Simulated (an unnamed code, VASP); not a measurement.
SrScH6 in VASP and in the unnamed code

INCAR

```
SYSTEM = SrScH6
PREC = Accurate
ENCUT = 520
EDIFF = 1E-7
ISMEAR = 0
SIGMA = 0.1
LREAL = .False.
LASPH = .True.
NELM = 80
ALGO = Normal
ISIF = 2
LWAVE = .False.
LCHARG = .True.
GGA = PE
LELF = .True.
LVHAR = .True.
NBANDS = 24
```

The input KPOINTS:

```
regular mesh
0
Gamma
  6 6 4
  0 0 0
```

Contents of POSCAR:

```
SrScH6
1.0
    3.6748693735      0.0000000000      0.0000000000
    0.0000000000      3.6373606323      0.0000000000
   -0.1625155028      0.0000000000      5.4559504941
Sr Sc H
1 1 6
Direct
    0.0452216865      0.5000000000      0.9493357110
    0.5210291184      0.0000000000      0.4530828568
    0.0356168687      0.0000000000      0.6236261190
    0.5355115555      0.0000000000      0.8334530711
    0.4870707761      0.5000000000      0.6305227077
    0.0464895771      0.0000000000      0.2337316735
    0.5698214501      0.5000000000      0.2429217148
    0.2592389676      0.5000000000      0.5333261460
```

Input for the unnamed code:

```yaml
crystal:
  lattice:
    - [3.6748693735, 0.0, 0.0]
    - [0.0, 3.6373606323, 0.0]
    - [-0.1625155028, 0.0, 5.4559504941]
  atoms:
    - { symbol: Sr, position: [0.0452216865, 0.5, 0.949335711] }
    - { symbol: Sc, position: [0.5210291184, 0.0, 0.4530828568] }
    - { symbol: H, position: [0.0356168687, 0.0, 0.623626119] }
    - { symbol: H, position: [0.5355115555, 0.0, 0.8334530711] }
    - { symbol: H, position: [0.4870707761, 0.5, 0.6305227077] }
    - { symbol: H, position: [0.0464895771, 0.0, 0.2337316735] }
    - { symbol: H, position: [0.5698214501, 0.5, 0.2429217148] }
    - { symbol: H, position: [0.2592389676, 0.5, 0.533326146] }
basis:
  ecutwfc: 420
kpoints:
  mp_grid: { grid: [6, 6, 4] }
hamiltonian:
  xc: pbe
scf:
  occupations: { method: gaussian, width: 0.1 }
  lower_state_search: "off"
output:
  forces: true
  stress: true
  eigenvalues: true
```

Change from the starting cell: the structure that the rattled cell fell into.

Alike in both runs: task single point; functional PBE; k mesh 6 × 6 × 4; occupations gaussian, width 0.1 eV; no spin polarisation.

```csv
,VASP,unnamed code
version,VASP 6.6.1,unnamed code
potentials or method,"VASP PAW PBE potentials, release 64 (Sr_sv, Sc_sv, H)","scalar-relativistic, plane waves, PAW"
plane-wave cutoff (eV),520,420
valence electrons in the cell,27,27
```

The unnamed code gave:

* gap on the k mesh at the Fermi level (eV): none
* pressure (GPa): 0.8
* traceless stress, the component that is largest in VASP (GPa): 1.50
* rms of the force components (eV/Å): 0.018

**Question.** Estimate VASP's values.

**Answer.** gap on the k mesh at the Fermi level (eV): none; pressure (GPa): 0.9; traceless stress, the component that is largest in VASP (GPa): 1.50; rms of the force components (eV/Å): 0.016.

Atom by atom the forces differ by 0.004 eV/Å (rms over components). A gap of «none» marks a metal or a gap that the smearing closes. The functional is the same, so the differences come from potentials, cutoffs and numerics.

Cost of the runs:

|  | VASP | unnamed code |
| --- | --- | --- |
| wall time | not given | 9.7 s |
| run on | 1 core | 1 thread |
| processor | Intel Xeon Platinum 8488C (Sapphire Rapids) | Arm Neoverse V1 |
| launch command | `mpirun -np 1 vasp_std > vasp.out` | `dft run input.yaml --threads 1 --pin off --max-ram 2048MiB --backend cpu --events-out ev --progress --plain --runs-dir out` |

Each run was timed once on a shared host, so it is rough. A time includes anything else that the run computed. The unnamed code was a development build. These times show the scale of the cost.
